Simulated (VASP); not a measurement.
# Cr: single point with RPBE

Crystal: Cr.

```
Cr
1.0
     4.14526    0.00000    0.00000
    -2.07263    3.58990    0.00000
     0.00000    0.00000    2.24607
Cr
3
Direct
  0.00000 0.00000 0.00000
  0.33333 0.66667 0.50000
  0.66667 0.33333 0.50000
```

This cell differs from its parent crystal: volume scaled by 0.92.

```
Program                : VASP 6.6.1
Task                   : single point
Functional             : RPBE
Potentials or basis    : VASP PAW PBE potentials, release 64 (Cr_pv)
Cutoff                 : 520 eV
k mesh                 : 10 × 10 × 15
Occupations            : fermi-dirac, width 0.1 eV
Spin                   : no spin polarisation
Dipole correction      : no
Further INCAR settings : ALGO = Normal; EDIFF = 1e-07; NBANDS = 25
```

* Pressure: 21.8 GPa
* Band gap on the k mesh: zero (band 18 reaches 12.07 eV, above the bottom of band 19 at 11.18 eV)

Stress tensor (GPa, compression positive):
```
21.05  0.00  0.00
 0.00 21.05  0.00
 0.00  0.00 23.26
```

Levels at points of the mesh, in eV from the Fermi level:
| k point | band 16 | band 17 | band 18 | band 19 | band 20 | band 21 |
| --- | --- | --- | --- | --- | --- | --- |
| (0.00, 0.00, 0.00) | -2.21 | -1.95 | -0.36 | -0.36 | 1.40 | 1.40 |
| (0.50, 0.00, 0.00) | -1.91 | -1.77 | 0.52 | 0.78 | 1.47 | 1.55 |

Run time: 38 s on 1 thread of Intel(R) Xeon(R) 6975P-C (Granite Rapids) (shared host), peak memory 0.19 GiB.

Caveat: the PAW data sets were made with another functional, which shifts forces and pressure a little; the run has no spin polarisation. Spin polarisation is off, so any magnetic state and its effect on volume and gap are missing.
